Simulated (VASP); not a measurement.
# Al3GaN4 (Pmm2) in VASP: further runs, part 2 of 2

VASP 6.6.1. The steps go on from the part before.

## Step 3: Single point, PBE

This run uses another cell than the first one, of 10.93 Å³/atom.

INCAR reads:

```
PREC     = Accurate       # precision mode
ENCUT    = 600            # plane-wave cutoff, eV
EDIFF    = 1E-6           # SCF threshold, eV
ISMEAR   = -1             # smearing method
SIGMA    = 0.02           # smearing width, eV
LREAL    = False          # projectors in reciprocal space
LASPH    = True           # aspherical terms in the spheres
NELM     = 120            # most SCF steps
ALGO     = Normal         # electronic algorithm
ISIF     = 2              # what is computed and relaxed
LWAVE    = False          # write WAVECAR
LCHARG   = False          # write CHGCAR
GGA      = PE             # functional
NBANDS   = 31             # bands
GGA_COMPAT= False
```

KPOINTS reads:

```
regular mesh
0
Gamma
  8 4 6
```

POSCAR reads:

```
Al3GaN4
1.0
    3.1398771381      0.0000000000      0.0000000000
    0.0000000000      6.2794494865      0.0000000000
    0.0000000000      0.0000000000      4.4355075660
Al N Ga
3 4 1
Direct
    0.0000000000      0.7530910075      0.0000194110
    0.5000000000      0.0000000000      0.5003122217
    0.0000000000      0.2469089925      0.0000194110
    0.5000000000      0.7569269036      0.2440041956
    0.0000000000      0.0000000000      0.7471397859
    0.5000000000      0.2430730964      0.2440041956
    0.0000000000      0.5000000000      0.7647902790
    0.5000000000      0.5000000000      0.4997105001
```

Potentials or basis: VASP PAW PBE potentials, release 64 (Al, N, Ga_d).

On the command line:

```sh
$ cat potpaw_PBE.64/Al/POTCAR potpaw_PBE.64/N/POTCAR potpaw_PBE.64/Ga_d/POTCAR > POTCAR
$ mpirun -np 1 vasp_std > vasp.out
```

OUTCAR:

```text
PREC = Accurate
   ENCUT = 600
   EDIFF = 1E-6
   ISMEAR = -1
   LREAL = False
   LASPH = True
   NELM = 120
   ISIF = 2
   GGA = PE

 ion  position               nearest neighbor table
   1  0.000  0.753  0.000-   7 1.90   4 1.91   4 1.91   5 1.91   3 3.10   2 3.13   2 3.13   2 3.13
                             2 3.13   3 3.18
   2  0.500  0.000  0.500-   4 1.90   6 1.90   5 1.91   5 1.91   1 3.13   1 3.13   3 3.13   3 3.13
                             3 3.13   1 3.13   1 3.13   3 3.13   8 3.14   8 3.14
   3  0.000  0.247  0.000-   7 1.90   6 1.91   6 1.91   5 1.91   1 3.10   2 3.13   2 3.13   2 3.13
                             2 3.13   1 3.18
   4  0.500  0.757  0.244-   2 1.90   1 1.91   1 1.91   8 1.97
   5  0.000  0.000  0.747-   1 1.91   3 1.91   2 1.91   2 1.91
   6  0.500  0.243  0.244-   2 1.90   3 1.91   3 1.91   8 1.97
   7  0.000  0.500  0.765-   1 1.90   3 1.90   8 1.96   8 1.96
   8  0.500  0.500  0.500-   7 1.96   7 1.96   4 1.97   6 1.97   2 3.14   2 3.14

  LATTYP: Found a simple orthorhombic cell.
 ALAT       =     3.1398771381
 B/A-ratio  =     1.4126373011
 C/A-ratio  =     1.9999029294

  Lattice vectors:

 A1 = (  -3.1398771381,   0.0000000000,   0.0000000000)
 A2 = (   0.0000000000,   0.0000000000,   4.4355075660)
 A3 = (   0.0000000000,   6.2794494865,   0.0000000000)

Analysis of symmetry for initial positions (statically):
=====================================================================
 Subroutine PRICEL returns:
 Original cell was already a primitive cell.

 Routine SETGRP: Setting up the symmetry group for a
 simple orthorhombic supercell.

 Subroutine GETGRP returns: Found  4 space group operations
 (whereof  4 operations were pure point group operations)
 out of a pool of  8 trial point group operations.

The static configuration has the point symmetry C_2v.

Analysis of symmetry for dynamics (positions and initial velocities):
=====================================================================
 Subroutine PRICEL returns:
 Original cell was already a primitive cell.

 Routine SETGRP: Setting up the symmetry group for a
 simple orthorhombic supercell.

 Subroutine GETGRP returns: Found  4 space group operations
 (whereof  4 operations were pure point group operations)
 out of a pool of  8 trial point group operations.

The dynamic configuration has the point symmetry C_2v.

 Subroutine INISYM returns: Found  4 space group operations
 (whereof  4 operations are pure point group operations),
 and found     1 'primitive' translations

----------------------------------------------------------------------------------------

                                     Primitive cell

  volume of cell :      87.4536

  direct lattice vectors                    reciprocal lattice vectors
     3.139877138  0.000000000  0.000000000     0.318483799  0.000000000  0.000000000
     0.000000000  6.279449486  0.000000000     0.000000000  0.159249629  0.000000000
     0.000000000  0.000000000  4.435507566     0.000000000  0.000000000  0.225453341

  length of vectors
     3.139877138  6.279449486  4.435507566     0.318483799  0.159249629  0.225453341

  position of ions in fractional coordinates (direct lattice)
     0.000000000  0.753091007  0.000019411
     0.500000000  0.000000000  0.500312222
[... 41 lines left out ...]

 Found     60 irreducible k-points:

 Following reciprocal coordinates:
            Coordinates               Weight
  0.000000  0.000000  0.000000      1.000000
  0.125000  0.000000  0.000000      2.000000
  0.250000  0.000000  0.000000      2.000000
  0.375000  0.000000  0.000000      2.000000
  0.500000  0.000000  0.000000      1.000000
  0.000000  0.250000  0.000000      2.000000
[... 16 lines left out ...]
  0.250000  0.250000  0.166667      8.000000
  0.375000  0.250000  0.166667      8.000000
 [... further k-points ...]
   k-points           NKPTS =     60   k-points in BZ     NKDIM =     60   number of bands    NBANDS=     31
   number of dos      NEDOS =    301   number of ions     NIONS =      8
   total plane-waves  NPLWV =  50400
   dimension x,y,z NGX =    28 NGY =   50 NGZ =   36
   dimension x,y,z NGXF=    56 NGYF=  100 NGZF=   72
   ions per type =               3   4   1
   NGX,Y,Z   is equivalent  to a cutoff of  14.83, 13.24, 13.49 a.u.
   NGXF,Y,Z  is equivalent  to a cutoff of  29.65, 26.47, 26.99 a.u.
 SYSTEM =  unknown system
   PREC   = accura    normal or accurate (medium, high low for compatibility)
   ISTART =      0    job   : 0-new  1-cont  2-samecut
   ICHARG =      2    charge: 1-file 2-atom 10-const
   ISPIN  =      1    spin polarized calculation?
   LNONCOLLINEAR =      F non collinear calculations
   LSORBIT =      F    spin-orbit coupling
   LASPH  =      T    aspherical Exc in radial PAW
   ENCUT  =  600.0 eV  44.10 Ry    6.64 a.u.   6.27 12.54  8.86*2*pi/ulx,y,z
   NELM   =    120;   NELMIN=  2; NELMDL= -5     # of ELM steps
   EDIFF  = 0.1E-05   stopping-criterion for ELM
   LREAL  =      F    real-space projection
   EDIFFG = 0.1E-04   stopping-criterion for IOM
   NSW    =      0    number of steps for IOM
   IBRION =     -1    ionic relax: 0-MD 1-quasi-New 2-CG
   NFREE  =      0    steps in history (QN), initial steepest desc. (CG)
   ISIF   =      2    stress and relaxation
   ISYM   =      2    0-nonsym 1-usesym 2-fastsym
   POTIM  = 0.5000    time-step for ionic-motion
   TEBEG  =    0.0;   TEEND  =   0.0 temperature during run
   PSTRESS=    0.0 pullay stress
   NELECT =      42.0000    total number of electrons
   NUPDOWN=      -1.0000    fix difference up-down
   EMIN   =  10.00;   EMAX   =-10.00  energy-range for DOS
   EFERMI =   0.00;   METHOD = LEGACY
   ISMEAR =    -1;   SIGMA  =   0.02  broadening in eV -4-tet -1-fermi 0-gaus
   EFERMI_NEDOS =   21; number of points for ismear=-14 and -15
   IALGO  =     38    algorithm
   IMIX   =      4    mixing-type and parameters
     AMIX     =   0.40;   BMIX     =  1.00
     AMIX_MAG =   1.60;   BMIX_MAG =  1.00
  volume/ion in A,a.u.               =      10.93        73.77
  Fermi-wavevector in a.u.,A,eV,Ry     =   1.282032  2.422689 22.362605  1.643605
  Thomas-Fermi vector in A             =   2.414367
   LORBIT       =      0    0 simple, 1 ext, 2 COOP (PROOUT), +10 PAW based schemes
   GGA     = PE    functional components
   LHFCALC =     F    Hartree Fock is set to
   AEXX    =    0.0000 exact exchange contribution
   IVDW    =     0    specifies the selected vdW correction
   LEPSILON=     F    determine dielectric tensor
   LRPA    =     F    only Hartree local field effects (RPA)
 non-spin polarized calculation
  energy-cutoff  :      600.00
  volume of cell :       87.45
 maximum number of plane-waves:      2964
 NGX is ok and might be reduce to    28
   NGX = 13   NGY = 25   NGZ = 17

 number of electron      41.9999997 magnetization

 Free energy of the ion-electron system (eV)
  ---------------------------------------------------
  ext. energy  EPLUGINS =         0.00000000
  ---------------------------------------------------
  free energy    TOTEN  =       -56.68793884 eV

  energy without entropy =      -56.68793884  energy(sigma->0) =      -56.68793884

 E-fermi :   6.0547     XC(G=0): -11.0237

 val. band max:        5.6650945265   @ k =   0.0000   0.5000   0.0000
 cond. band min:       8.8221658612   @ k =   0.0000   0.0000   0.0000
 fundamental gap:      3.1570713346
 Fermi energy:         6.0547103650

 k-point     1 :       0.0000    0.0000    0.0000
  band No.  band energies     occupation
      1      -9.5253      2.00000
      2      -8.3131      2.00000
      3      -8.1893      2.00000
      4      -7.3901      2.00000
      5      -7.2470      2.00000
      6      -7.1562      2.00000
[... 805 lines left out ...]
     30      16.3051      0.00000
     31      16.8933      0.00000

 [... further k-points ...]
[... 5 lines left out ...]
  --------------------------------------------------------------------------------------
  -------------------------------------------------------------------------------------
  Total       -0.1668977     -0.1567340     -0.1594678      0.0000000      0.0000000      0.0000000
  in kB       -3.0576189     -2.8714171     -2.9215015      0.0000000      0.0000000      0.0000000
  external PRESSURE =      -2.9501792 kB  Pullay stress =       0.0000000 kB

 VOLUME and BASIS-vectors are now :
 -----------------------------------------------------------------------------
  energy-cutoff  :      600.00
  volume of cell :       87.45
      direct lattice vectors                 reciprocal lattice vectors
     3.139877138  0.000000000  0.000000000     0.318483799  0.000000000  0.000000000
     0.000000000  6.279449486  0.000000000     0.000000000  0.159249629  0.000000000
     0.000000000  0.000000000  4.435507566     0.000000000  0.000000000  0.225453341

 POSITION                                       TOTAL-FORCE (eV/Angst)
 -----------------------------------------------------------------------------------
      0.00000      4.72900      0.00009        -0.000000     -0.002127     -0.001335
      1.56994      0.00000      2.21914        -0.000000      0.000000     -0.002293
      0.00000      1.55045      0.00009         0.000000      0.002127     -0.001335
      1.56994      4.75308      1.08228        -0.000000      0.017588     -0.010544
      0.00000      0.00000      3.31394        -0.000000      0.000000      0.000292
      1.56994      1.52637      1.08228        -0.000000     -0.017588     -0.010544
      0.00000      3.13972      3.39223        -0.000000      0.000000      0.023260
      1.56994      3.13972      2.21647        -0.000000      0.000000      0.002500
 -----------------------------------------------------------------------------------
    total drift:                                0.000000      0.000000      0.000582

  FREE ENERGIE OF THE ION-ELECTRON SYSTEM (eV)
  ---------------------------------------------------
  free  energy   TOTEN  =       -56.6879388375 eV

  energy  without entropy=      -56.6879388375  energy(sigma->0) =      -56.68793884
```

Wall time 4 min (1 thread of AMD EPYC 9755, shared host); peak memory 0.29 GiB.

Results:

```yaml
Free_energy: -56.6879 eV
Pressure: -0.3 GPa
Largest_force: 0.023 eV/Å
Band_gap_on_the_k_mesh: 3.16 eV (least direct gap 3.20 eV)
```

Forces in eV/Å, atoms in the order of the input:
```
Al   0.000 -0.002 -0.001
Al   0.000  0.000 -0.002
Al   0.000  0.002 -0.001
N    0.000  0.018 -0.011
N    0.000  0.000  0.000
N    0.000 -0.018 -0.011
N    0.000  0.000  0.023
Ga   0.000  0.000  0.003
```

## Step 4: Single point, r2SCAN

POSCAR reads:

```
Al3GaN4
1.0
    3.1131372949      0.0000000000      0.0000000000
    0.0000000000      6.2264767535      0.0000000000
    0.0000000000      0.0000000000      4.3985698813
Al N Ga
3 4 1
Direct
    0.0000000000      0.7527590376      0.0000090053
    0.5000000000      0.0000000000      0.5004135365
    0.0000000000      0.2472409624      0.0000090053
    0.5000000000      0.7564549778      0.2444475813
    0.0000000000      0.0000000000      0.7474504926
    0.5000000000      0.2435450222      0.2444475813
    0.0000000000      0.5000000000      0.7636897920
    0.5000000000      0.5000000000      0.4995330056
```

INCAR.step1 reads:

```
ALGO     = Normal         # electronic algorithm
EDIFF    = 1E-5           # SCF threshold, eV
ENCUT    = 660            # plane-wave cutoff, eV
GGA      = PE             # functional
GGA_COMPAT= False        
ISMEAR   = -1             # smearing method
LASPH    = True           # aspherical terms in the spheres
LCHARG   = False          # write CHGCAR
LREAL    = False          # projectors in reciprocal space
LWAVE    = True           # write WAVECAR
NBANDS   = 31             # bands
NELM     = 120            # most SCF steps
PREC     = Accurate       # precision mode
SIGMA    = 0.02           # smearing width, eV
```

INCAR.step2 reads:

```
ALGO     = Normal         # electronic algorithm
EDIFF    = 1E-6           # SCF threshold, eV
ENCUT    = 660            # plane-wave cutoff, eV
GGA_COMPAT= False        
ISIF     = 2              # what is computed and relaxed
ISMEAR   = -1             # smearing method
ISTART   = 1            
LASPH    = True           # aspherical terms in the spheres
LCHARG   = False          # write CHGCAR
LMIXTAU  = True         
LREAL    = False          # projectors in reciprocal space
LWAVE    = False          # write WAVECAR
METAGGA  = R2SCAN         # meta-GGA
NBANDS   = 31             # bands
NELM     = 120            # most SCF steps
PREC     = Accurate       # precision mode
SIGMA    = 0.02           # smearing width, eV
```

KPOINTS reads:

```
k-points
0
Gamma
  8 4 6
```

On the command line:

```sh
$ cat potpaw_PBE.64/Al/POTCAR potpaw_PBE.64/N/POTCAR potpaw_PBE.64/Ga_d/POTCAR > POTCAR
$ cp INCAR.step1 INCAR
$ mpirun -np 1 vasp_std > vasp.out
$ cp INCAR.step2 INCAR
$ mpirun -np 1 vasp_std > vasp.out
```

Wall time 21 min (1 thread of AMD EPYC 9755, shared host); peak memory 0.35 GiB.

Results (log left out):

* Free energy: -79.4291 eV
* Pressure: 0.0 GPa
* Largest force: 0.094 eV/Å
* Band gap on the k mesh: 3.77 eV (least direct gap 3.86 eV)

Forces in eV/Å, atoms in the order of the input:
```
Al   0.000  0.002 -0.001
Al   0.000  0.000 -0.001
Al   0.000 -0.002 -0.001
N    0.000  0.061 -0.044
N    0.000  0.000 -0.002
N    0.000 -0.061 -0.044
N    0.000  0.000  0.094
Ga   0.000  0.000 -0.001
```

Levels at points of the mesh, in eV from the valence-band top:
```
           k point  band 18  band 19  band 20  band 21  band 22  band 23  band 24  band 25
(0.00, 0.00, 0.00)    -0.81    -0.21    -0.13    -0.06     3.81     3.96     8.08     8.10
(0.50, 0.00, 0.00)    -2.19    -2.18    -0.91    -0.74     3.77     3.79     7.37     8.10
(0.00, 0.50, 0.00)    -1.04    -0.85    -0.45     0.00     5.46     5.61     5.97     6.29
(0.50, 0.50, 0.00)    -2.09    -2.05    -2.01    -1.97     5.61     5.69     5.74     5.89
(0.00, 0.00, 0.50)    -0.88    -0.79    -0.66    -0.51     5.94     6.12     6.93     7.63
(0.50, 0.00, 0.50)    -0.88    -0.83    -0.67    -0.65     6.60     6.60     6.63     7.62
(0.00, 0.50, 0.50)    -1.14    -1.14    -0.81    -0.61     6.57     7.32     7.35     7.54
(0.50, 0.50, 0.50)    -1.55    -1.52    -1.39    -1.29     7.37     7.61     7.65     7.80
```

Caveat: the PAW data sets were made with another functional, which shifts forces and pressure a little. A k mesh can miss the band edges.

## Step 5: Single point, r2SCAN

POSCAR is that of step 4.

INCAR.step1 reads:

```
SYSTEM = Al3GaN4
PREC = Accurate
ENCUT = 660
ISMEAR = 0
SIGMA = 0.01
LREAL = .False.
LASPH = .True.
NELM = 120
NBANDS = 31
GGA = PE
ALGO = Normal
EDIFF = 1E-5
LWAVE = .True.
LCHARG = .False.
GGA_COMPAT = .False.
```

INCAR.step2 reads:

```
SYSTEM = Al3GaN4
PREC = Accurate
ENCUT = 660
EDIFF = 1E-6
ISMEAR = 0
SIGMA = 0.01
LREAL = .False.
LASPH = .True.
NELM = 120
ALGO = Normal
ISIF = 2
LWAVE = .False.
LCHARG = .False.
METAGGA = R2SCAN
LMIXTAU = .True.
NBANDS = 31
ISTART = 1
GGA_COMPAT = .False.
```

KPOINTS reads:

```
regular mesh
0
Gamma
  8 4 6
  0 0 0
```

On the command line:

```sh
$ cat potpaw_PBE.64/Al/POTCAR potpaw_PBE.64/N/POTCAR potpaw_PBE.64/Ga_d/POTCAR > POTCAR
$ cp INCAR.step1 INCAR
$ mpirun -np 1 vasp_std > vasp.out
$ cp INCAR.step2 INCAR
$ mpirun -np 1 vasp_std > vasp.out
```

It took 19 min on 1 thread of AMD EPYC 9755, shared host; peak memory 0.35 GiB.

The run converged. Its results:

```
Free energy            : -79.4291 eV
Pressure               : 0.0 GPa
Largest force          : 0.094 eV/Å
Band gap on the k mesh : 3.77 eV (least direct gap 3.86 eV)
```

Forces on the atoms (eV/Å):
```
Al   0.000  0.002 -0.001
Al   0.000  0.000 -0.001
Al   0.000 -0.002 -0.001
N    0.000  0.061 -0.044
N    0.000  0.000 -0.002
N    0.000 -0.061 -0.044
N    0.000  0.000  0.094
Ga   0.000  0.000 -0.001
```

Levels at points of the mesh, in eV from the valence-band top:
| k point | band 19 | band 20 | band 21 | band 22 | band 23 | band 24 |
| --- | --- | --- | --- | --- | --- | --- |
| (0.00, 0.00, 0.00) | -0.21 | -0.13 | -0.06 | 3.81 | 3.96 | 8.08 |
| (0.50, 0.00, 0.00) | -2.18 | -0.91 | -0.74 | 3.77 | 3.79 | 7.37 |
| (0.00, 0.50, 0.00) | -0.85 | -0.45 | 0.00 | 5.46 | 5.61 | 5.97 |
| (0.50, 0.50, 0.00) | -2.05 | -2.01 | -1.97 | 5.61 | 5.69 | 5.74 |
| (0.00, 0.00, 0.50) | -0.79 | -0.66 | -0.51 | 5.94 | 6.12 | 6.93 |
| (0.50, 0.00, 0.50) | -0.83 | -0.67 | -0.65 | 6.60 | 6.60 | 6.63 |
| (0.00, 0.50, 0.50) | -1.14 | -0.81 | -0.61 | 6.57 | 7.32 | 7.35 |
| (0.50, 0.50, 0.50) | -1.52 | -1.39 | -1.29 | 7.37 | 7.61 | 7.65 |

Caveat: the PAW data sets were made with another functional, which shifts forces and pressure a little. A k mesh can miss the band edges.

## Step 6: Overview

| level | cell | cutoff (eV) | smearing | gap on the mesh (eV) | pressure (GPa) | largest force (eV/Å) |
| --- | --- | --- | --- | --- | --- | --- |
| PBE | a = 3.113, b = 6.226, c = 4.399 Å, 8 atoms, atomic positions A | 600 | fermi-dirac 0.02 eV | 3.23 | 4.7 | 0.11 |
| PBE | a = 3.140, b = 6.279, c = 4.436 Å, 8 atoms, atomic positions B | 600 | fermi-dirac 0.02 eV | 3.16 | -0.3 | 0.02 |
| r2SCAN | a = 3.113, b = 6.226, c = 4.399 Å, 8 atoms, atomic positions A | 660 | fermi-dirac 0.02 eV | 3.77 | 0.0 | 0.09 |
| r2SCAN | a = 3.113, b = 6.226, c = 4.399 Å, 8 atoms, atomic positions A | 660 | gaussian 0.01 eV | 3.77 | 0.0 | 0.09 |

Alike in all rows: task single point; potentials or basis VASP PAW PBE potentials, release 64 (Al, N, Ga_d); no spin polarisation; k mesh 8 × 4 × 6.

On the cell as given the gap runs from 3.23 eV (PBE) to 3.77 eV (r2SCAN). The pressure there spans 0.0 GPa (r2SCAN) to 4.7 GPa (PBE); a positive pressure means that this level wants a larger cell, a negative one a smaller.

Caveats: the PAW data sets were made with another functional, which shifts forces and pressure a little (at least some runs); the cell stands under pressure (at least some runs).

Total energies depend on the potentials used, so only differences within one code and one set of settings carry meaning.
